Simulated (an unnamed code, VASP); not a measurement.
One calculation of Pb, two programs

```
CELL_PARAMETERS angstrom
3.56309 0.00000 0.00000
-1.78154 3.08573 0.00000
0.00000 0.00000 27.63700
ATOMIC_POSITIONS crystal
Pb 0.83333 0.16667 0.29582
Pb 0.16667 0.83333 0.39440
Pb 0.50000 0.50000 0.50000
Pb 0.83333 0.16667 0.60560
Pb 0.16667 0.83333 0.70418
```

Alike in both runs: functional PBE; k mesh 12 × 12 × 1; occupations fermi-dirac, width 0.08 eV; no spin polarisation.

The unnamed code relaxed the structure, and its values are those at the end. VASP's run is a single point on that final structure, the one shown.

|  | VASP | unnamed code |
| --- | --- | --- |
| version | VASP 6.6.1 | unnamed code |
| potentials or method | VASP PAW PBE potentials, release 64 (Pb_d), cutoff 520 eV | all-electron LAPW, scalar-relativistic |

```tsv
	VASP	unnamed code	unnamed code less VASP
rms of the force components (eV/Å)	0.003	0.003	+0.0004
```

The unnamed code ran all-electron here, and VASP with PAW potentials.

Neither program's run includes spin-orbit coupling.

Time and hardware:

- unnamed code: 182 s of wall time on 2 threads of an Arm Neoverse V1, started by `dft run input.yaml --threads 2 --pin off --max-ram 4096MiB --backend cpu --events-out ev --progress --plain --runs-dir out`.

Each run was timed once on a host shared with other jobs, which can slow it. The unnamed code's time covers its whole relaxation, of 2 steps. The unnamed code was a development build.
